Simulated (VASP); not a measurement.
# Tb2N (P4_2/nmc) in VASP: further runs, part 3 of 3

VASP 6.6.1.

### Step 5. Relaxation of cell and atoms, PBE

This run uses another cell than the first one, of 21.10 Å³/atom.

INCAR

```
SYSTEM = Tb2N
  ALGO = Normal
  EDIFF = 1E-7
  EDIFFG = -0.04
  ENCUT = 600
  GGA = PE
  GGA_COMPAT = .FALSE.
  IBRION = 2
  ISIF = 3
  ISMEAR = 0
  LASPH = .TRUE.
  LCHARG = .FALSE.
  LMAXMIX = 6
  LREAL = .FALSE.
  LWAVE = .FALSE.
  NELM = 200
  NELMIN = 4
  NSW = 90
  PREC = Accurate
  SIGMA = 0.1
```

KPOINTS

```
k-points
0
G
  6 6 2
  0 0 0
```

POSCAR

```
Tb2N
1.0
    3.5279196400      0.0000000000      0.0000000000
    0.0000000000      3.5279196400      0.0000000000
    0.0000000000      0.0000000000     10.1737573900
Tb N
4 2
Direct
    0.0000000000      0.5000000000      0.1250000000
    0.0000000000      0.5000000000      0.6250000000
    0.5000000000      0.0000000000      0.3750000000
    0.5000000000      0.0000000000      0.8750000000
    0.0000000000      0.0000000000      0.0000000000
    0.5000000000      0.5000000000      0.5000000000
```

Command:

```bash
cat potpaw_PBE.64/Tb_3/POTCAR potpaw_PBE.64/N/POTCAR > POTCAR
mpirun -np 1 vasp_std > vasp.out
```

Run time: 6.2 min. Hardware: 1 thread of Intel Xeon 6975P-C (Granite Rapids), shared host; peak memory 0.31 GiB.

It converged, with:

```yaml
Free_energy: -40.2671 eV
Relaxed_volume: 25.96 Å³/atom
Relaxed_cell: a = 3.696 Å, b = 3.696 Å, c = 11.402 Å, α = 90.00°, β = 90.00°, γ = 90.00°
Space_group_after_relaxing_to_0.1_Å: P4_2/nmc (No. 137)
Energy_gained_by_relaxing: 194.6 meV/atom
Ionic_steps: 10
Pressure_after_relaxing: -0.1 GPa
Largest_force_after_relaxing: 0.024 eV/Å
Band_gap_on_the_k_mesh: zero (bands 23 and 24 overlap by 1.58 eV)
```

Forces in eV/Å, atoms in the order of the input:
```
Tb   0.000  0.000  0.024
Tb   0.000  0.000  0.024
Tb   0.000  0.000 -0.024
Tb   0.000  0.000 -0.024
N    0.000  0.000  0.000
N    0.000  0.000  0.000
```

Stress tensor (GPa, compression positive):
```
-0.15  0.00  0.00
 0.00 -0.15  0.00
 0.00  0.00  0.08
```

Step by step:
```tsv
step	energy change (eV)	largest force (eV/Å)	pressure (GPa)	volume (Å³)
1	0.0000	0.1952	14.11	126.62
2	-0.4601	1.6268	-6.76	163.81
3	-0.8247	1.1765	-0.39	147.40
4	-1.0371	0.6678	-0.26	150.06
5	-1.1570	0.0473	0.34	153.54
6	-1.1610	0.0795	0.53	154.29
7	-1.1609	0.1027	0.56	154.43
8	-1.1632	0.0483	-0.73	157.29
9	-1.1654	0.0140	-0.21	156.10
10	-1.1674	0.0243	-0.08	155.79
```

Final structure:
```
Tb N
1.0
     3.69640    0.00000    0.00000
     0.00000    3.69640    0.00000
     0.00000    0.00000   11.40172
Tb N
4 2
Direct
  0.00000 0.50000 0.11159
  0.00000 0.50000 0.61159
  0.50000 0.00000 0.38841
  0.50000 0.00000 0.88841
  0.00000 0.00000 0.00000
  0.50000 0.50000 0.50000
```

Levels at points of the mesh, in eV from the Fermi level:
```csv
k point,band 19,band 20,band 21,band 22,band 23,band 24,band 25,band 26,band 27
"(0.00, 0.00, 0.00)",-2.76,-2.68,-2.68,-1.63,-1.43,-0.31,0.83,1.10,1.81
"(0.50, 0.00, 0.00)",-2.84,-2.84,-0.68,-0.68,-0.26,-0.26,0.82,0.82,2.39
"(0.50, 0.50, 0.00)",-1.48,-1.48,-0.14,-0.14,0.91,0.91,1.01,1.01,1.49
"(0.00, 0.00, 0.50)",-2.68,-2.68,-2.52,-2.52,-0.61,-0.61,0.83,0.83,2.60
"(0.50, 0.00, 0.50)",-2.84,-2.84,-0.73,-0.73,-0.12,-0.12,0.69,0.69,2.35
"(0.50, 0.50, 0.50)",-1.48,-1.48,-0.15,-0.15,0.96,0.96,1.27,1.27,1.27
```

Caveat: the volume moved by over 15 % at a fixed basis, so the end points are rough; spin-orbit coupling is left out, which moves the levels of the heavy elements; the 4f electrons are frozen in the core, so they carry no moment and show no levels; the run has no spin polarisation. With open d or f shells a metallic result of PBE can be an artefact of self-interaction; +U or a hybrid may open a gap.

### Step 6. Single point, PBE

This run uses another cell than the first one, of 25.64 Å³/atom.

INCAR

```
ALGO = Normal
EDIFF = 1E-6
ENCUT = 600
GGA = PE
GGA_COMPAT = False
ISIF = 2
ISMEAR = 0
LASPH = True
LCHARG = False
LMAXMIX = 6
LREAL = False
LWAVE = False
NBANDS = 32
NELM = 200
PREC = Accurate
SIGMA = 0.1
```

KPOINTS

```
k-points
0
Gamma
  10 10 4
```

POSCAR

```
Tb2N
1.0
    3.6705993814      0.0000000000      0.0000000000
    0.0000000000      3.6705993814      0.0000000000
    0.0000000000      0.0000000000     11.4184006769
Tb N
4 2
Direct
    0.0000000000      0.5000000000      0.1120970748
    0.0000000000      0.5000000000      0.6120970748
    0.5000000000      0.0000000000      0.3879029252
    0.5000000000      0.0000000000      0.8879029252
    0.0000000000      0.0000000000      0.0000000000
    0.5000000000      0.5000000000      0.5000000000
```

Potentials or basis: VASP PAW PBE potentials, release 64 (Tb_3, N), 4f in core.

Command:

```bash
cat potpaw_PBE.64/Tb_3/POTCAR potpaw_PBE.64/N/POTCAR > POTCAR
mpirun -np 1 vasp_std > vasp.out
```

OUTCAR:

```text
EDIFF = 1E-6
   ENCUT = 600
   GGA = PE
   ISIF = 2
   ISMEAR = 0
   LASPH = True
   LREAL = False
   NELM = 200
   PREC = Accurate

 ion  position               nearest neighbor table
   1  0.000  0.500  0.112-   5 2.24   5 2.24   4 3.65   4 3.65   4 3.65   4 3.65
   2  0.000  0.500  0.612-   6 2.24   6 2.24   3 3.65   3 3.65   3 3.65   3 3.65
   3  0.500  0.000  0.388-   6 2.24   6 2.24   2 3.65   2 3.65   2 3.65   2 3.65
   4  0.500  0.000  0.888-   5 2.24   5 2.24   1 3.65   1 3.65   1 3.65   1 3.65
   5  0.000  0.000  0.000-   1 2.24   4 2.24   1 2.24   4 2.24
   6  0.500  0.500  0.500-   2 2.24   3 2.24   3 2.24   2 2.24

  LATTYP: Found a simple tetragonal cell.
 ALAT       =     3.6705993814
 C/A-ratio  =     3.1107727895

  Lattice vectors:

 A1 = (   3.6705993814,   0.0000000000,   0.0000000000)
 A2 = (   0.0000000000,   3.6705993814,   0.0000000000)
 A3 = (   0.0000000000,   0.0000000000,  11.4184006769)

Analysis of symmetry for initial positions (statically):
=====================================================================
 Subroutine PRICEL returns:
 Original cell was already a primitive cell.

 Routine SETGRP: Setting up the symmetry group for a
 simple tetragonal supercell.

 Subroutine GETGRP returns: Found 16 space group operations
 (whereof  8 operations were pure point group operations)
 out of a pool of 16 trial point group operations.

The static configuration has the point symmetry D_2d.
 The point group associated with its full space group is D_4h.

Analysis of symmetry for dynamics (positions and initial velocities):
=====================================================================
 Subroutine PRICEL returns:
 Original cell was already a primitive cell.

 Routine SETGRP: Setting up the symmetry group for a
 simple tetragonal supercell.

 Subroutine GETGRP returns: Found 16 space group operations
 (whereof  8 operations were pure point group operations)
 out of a pool of 16 trial point group operations.

The dynamic configuration has the point symmetry D_2d.
 The point group associated with its full space group is D_4h.

 Subroutine INISYM returns: Found 16 space group operations
 (whereof  8 operations are pure point group operations),
 and found     1 'primitive' translations

----------------------------------------------------------------------------------------

                                     Primitive cell

  volume of cell :     153.8435

  direct lattice vectors                    reciprocal lattice vectors
     3.670599381  0.000000000  0.000000000     0.272435070  0.000000000  0.000000000
     0.000000000  3.670599381  0.000000000     0.000000000  0.272435070  0.000000000
     0.000000000  0.000000000 11.418400677     0.000000000  0.000000000  0.087577939

  length of vectors
     3.670599381  3.670599381 11.418400677     0.272435070  0.272435070  0.087577939

  position of ions in fractional coordinates (direct lattice)
     0.000000000  0.500000000  0.112097075
     0.000000000  0.500000000  0.612097075
     0.500000000  0.000000000  0.387902925
     0.500000000  0.000000000  0.887902925
     0.000000000  0.000000000  0.000000000
     0.500000000  0.500000000  0.500000000

  ion indices of the primitive-cell ions
   primitive index   ion index
[... 29 lines left out ...]
 ===========================================

 Found     63 irreducible k-points:

 Following reciprocal coordinates:
            Coordinates               Weight
  0.000000  0.000000  0.000000      1.000000
  0.100000  0.000000  0.000000      4.000000
  0.200000  0.000000  0.000000      4.000000
  0.300000  0.000000  0.000000      4.000000
  0.400000  0.000000  0.000000      4.000000
  0.500000  0.000000  0.000000      2.000000
[... 16 lines left out ...]
  0.100000  0.000000  0.250000      8.000000
  0.200000  0.000000  0.250000      8.000000
 [... further k-points ...]
   k-points           NKPTS =     63   k-points in BZ     NKDIM =     63   number of bands    NBANDS=     32
   number of dos      NEDOS =    301   number of ions     NIONS =      6
   total plane-waves  NPLWV =  86400
   dimension x,y,z NGX =    30 NGY =   30 NGZ =   96
   dimension x,y,z NGXF=    60 NGYF=   60 NGZF=  192
   ions per type =               4   2
   NGX,Y,Z   is equivalent  to a cutoff of  13.59, 13.59, 13.98 a.u.
   NGXF,Y,Z  is equivalent  to a cutoff of  27.17, 27.17, 27.95 a.u.
 SYSTEM =  unknown system
   PREC   = accura    normal or accurate (medium, high low for compatibility)
   ISTART =      0    job   : 0-new  1-cont  2-samecut
   ICHARG =      2    charge: 1-file 2-atom 10-const
   ISPIN  =      1    spin polarized calculation?
   LNONCOLLINEAR =      F non collinear calculations
   LSORBIT =      F    spin-orbit coupling
   LASPH  =      T    aspherical Exc in radial PAW
   ENCUT  =  600.0 eV  44.10 Ry    6.64 a.u.   7.33  7.33 22.81*2*pi/ulx,y,z
   NELM   =    200;   NELMIN=  2; NELMDL= -5     # of ELM steps
   EDIFF  = 0.1E-05   stopping-criterion for ELM
   LREAL  =      F    real-space projection
   EDIFFG = 0.1E-04   stopping-criterion for IOM
   NSW    =      0    number of steps for IOM
   IBRION =     -1    ionic relax: 0-MD 1-quasi-New 2-CG
   NFREE  =      0    steps in history (QN), initial steepest desc. (CG)
   ISIF   =      2    stress and relaxation
   ISYM   =      2    0-nonsym 1-usesym 2-fastsym
   POTIM  = 0.5000    time-step for ionic-motion
   TEBEG  =    0.0;   TEEND  =   0.0 temperature during run
   PSTRESS=    0.0 pullay stress
   NELECT =      46.0000    total number of electrons
   NUPDOWN=      -1.0000    fix difference up-down
   EMIN   =  10.00;   EMAX   =-10.00  energy-range for DOS
   EFERMI =   0.00;   METHOD = LEGACY
   ISMEAR =     0;   SIGMA  =   0.10  broadening in eV -4-tet -1-fermi 0-gaus
   EFERMI_NEDOS =   21; number of points for ismear=-14 and -15
   IALGO  =     38    algorithm
   IMIX   =      4    mixing-type and parameters
     AMIX     =   0.40;   BMIX     =  1.00
     AMIX_MAG =   1.60;   BMIX_MAG =  1.00
  volume/ion in A,a.u.               =      25.64       173.03
  Fermi-wavevector in a.u.,A,eV,Ry     =   1.094715  2.068711 16.305231  1.198401
  Thomas-Fermi vector in A             =   2.231025
   LORBIT       =      0    0 simple, 1 ext, 2 COOP (PROOUT), +10 PAW based schemes
   GGA     = PE    functional components
   LHFCALC =     F    Hartree Fock is set to
   AEXX    =    0.0000 exact exchange contribution
   IVDW    =     0    specifies the selected vdW correction
   LEPSILON=     F    determine dielectric tensor
   LRPA    =     F    only Hartree local field effects (RPA)
 non-spin polarized calculation
 Gauss-broadening in eV      SIGMA  =   0.10
  energy-cutoff  :      600.00
  volume of cell :      153.84
 maximum number of plane-waves:      5206
 NGX is ok and might be reduce to    30
   NGX = 15   NGY = 15   NGZ = 45

 number of electron      46.0000002 magnetization

 Free energy of the ion-electron system (eV)
  ---------------------------------------------------
  ext. energy  EPLUGINS =         0.00000000
  ---------------------------------------------------
  free energy    TOTEN  =       -40.25069256 eV

  energy without entropy =      -40.23187340  energy(sigma->0) =      -40.24128298

 E-fermi :   2.8652     XC(G=0):  -9.5046

 val. band max:        2.8573389003   @ k =   0.4000   0.3000   0.0000
 cond. band min:       2.8772970588   @ k =   0.2000   0.1000   0.2500
 fundamental gap:      0.0199581585
 Fermi energy:         2.8651882161

 k-point     1 :       0.0000    0.0000    0.0000
  band No.  band energies     occupation
      1     -19.8589      2.00000
      2     -19.7608      2.00000
      3     -19.3980      2.00000
      4     -19.3980      2.00000
      5     -19.3808      2.00000
      6     -19.3728      2.00000
[... 829 lines left out ...]
     31       6.2726      0.00000
     32       6.6515      0.00000

 [... further k-points ...]
[... 5 lines left out ...]
  --------------------------------------------------------------------------------------
  -------------------------------------------------------------------------------------
  Total        0.5552010      0.5552010      0.5891139      0.0000000     -0.0000000      0.0000000
  in kB        5.7820463      5.7820463      6.1352267      0.0000000     -0.0000000      0.0000000
  external PRESSURE =       5.8997731 kB  Pullay stress =       0.0000000 kB

 VOLUME and BASIS-vectors are now :
 -----------------------------------------------------------------------------
  energy-cutoff  :      600.00
  volume of cell :      153.84
      direct lattice vectors                 reciprocal lattice vectors
     3.670599381  0.000000000  0.000000000     0.272435070  0.000000000  0.000000000
     0.000000000  3.670599381  0.000000000     0.000000000  0.272435070  0.000000000
     0.000000000  0.000000000 11.418400677     0.000000000  0.000000000  0.087577939

 POSITION                                       TOTAL-FORCE (eV/Angst)
 -----------------------------------------------------------------------------------
      0.00000      1.83530      1.27997        -0.000000      0.000000      0.100212
      0.00000      1.83530      6.98917         0.000000      0.000000      0.100212
      1.83530      0.00000      4.42923         0.000000      0.000000     -0.100212
      1.83530      0.00000     10.13843        -0.000000      0.000000     -0.100212
      0.00000      0.00000      0.00000         0.000000     -0.000000     -0.000000
      1.83530      1.83530      5.70920        -0.000000      0.000000     -0.000000
 -----------------------------------------------------------------------------------
    total drift:                                0.000000     -0.000000      0.000000

  FREE ENERGIE OF THE ION-ELECTRON SYSTEM (eV)
  ---------------------------------------------------
  free  energy   TOTEN  =       -40.2506925630 eV

  energy  without entropy=      -40.2318733953  energy(sigma->0) =      -40.24128298
```

stdout:

```text
POSCAR found type information on POSCAR TbN
 POSCAR found :  2 types and       6 ions
 scaLAPACK will be used
 LDA part: xc-table for (Slater+PW92), standard interpolation
 POSCAR, INCAR and KPOINTS ok, starting setup
 FFT: planning ... GRIDC
 FFT: planning ... GRID_SOFT
 FFT: planning ... GRID
 WAVECAR not read
 entering main loop
```

Wall time 4.6 min (1 thread of Intel Xeon 6975P-C (Granite Rapids), shared host); peak memory 0.48 GiB.

What came out:

| Property | Result |
| --- | --- |
| Free energy | -40.2507 eV |
| Pressure | 0.6 GPa |
| Largest force | 0.100 eV/Å |
| Band gap on the k mesh | zero (bands 23 and 24 overlap by 1.63 eV) |

Forces on the atoms (eV/Å):
```
Tb   0.000  0.000  0.100
Tb   0.000  0.000  0.100
Tb   0.000  0.000 -0.100
Tb   0.000  0.000 -0.100
N    0.000  0.000  0.000
N    0.000  0.000  0.000
```

Levels at points of the mesh, in eV from the Fermi level:
```
           k point  band 21  band 22  band 23  band 24  band 25  band 26
(0.00, 0.00, 0.00)    -2.76    -1.71    -1.52    -0.42     0.74     1.00
(0.50, 0.00, 0.00)    -0.75    -0.75    -0.33    -0.33     0.75     0.75
(0.50, 0.50, 0.00)    -0.23    -0.23     0.86     0.86     0.91     0.91
(0.00, 0.00, 0.50)    -2.61    -2.61    -0.72    -0.72     0.74     0.74
(0.50, 0.00, 0.50)    -0.80    -0.80    -0.19    -0.19     0.62     0.62
(0.50, 0.50, 0.50)    -0.24    -0.24     0.91     0.91     1.19     1.19
```

Caveat: spin-orbit coupling is left out, which moves the levels of the heavy elements; the 4f electrons are frozen in the core, so they carry no moment and show no levels; the run has no spin polarisation.

### Step 7. Summary

```tsv
task	cell	k mesh	gap on the mesh (eV)	pressure (GPa)	relaxed volume (Å³/atom)	largest force (eV/Å)
relaxation of cell and atoms	relaxed from a = 3.677, b = 3.677, c = 11.415 Å, 6 atoms, atomic positions A	10 × 10 × 4	none	0.0	25.79	-
single point	a = 3.677, b = 3.677, c = 11.415 Å, 6 atoms, atomic positions A	6 × 6 × 2	none	0.6	-	0.11
single point	a = 3.528, b = 3.528, c = 10.174 Å, 6 atoms, atomic positions B	6 × 6 × 2	none	14.1	-	0.19
relaxation of cell and atoms	relaxed from a = 3.528, b = 3.528, c = 10.174 Å, 6 atoms, atomic positions B	6 × 6 × 2	none	-0.1	25.96	0.02
single point	a = 3.671, b = 3.671, c = 11.418 Å, 6 atoms, atomic positions C	10 × 10 × 4	none	0.6	-	0.10
```

Alike in all rows: level PBE; potentials or basis VASP PAW PBE potentials, release 64 (Tb_3, N), 4f in core; no spin polarisation; cutoff (eV) 600; smearing gaussian 0.1 eV.

Caveats: spin-orbit coupling is left out, which moves the levels of the heavy elements; the 4f electrons are frozen in the core, so they carry no moment and show no levels; the run has no spin polarisation; the cell stands under pressure (at least some runs); the volume moved by over 15 % at a fixed basis, so the end points are rough (at least some runs).

Total energies depend on the potentials used, so only differences within one code and one set of settings carry meaning.

The gap in the log of VASP goes by the Fermi energy; the results here count the filled bands.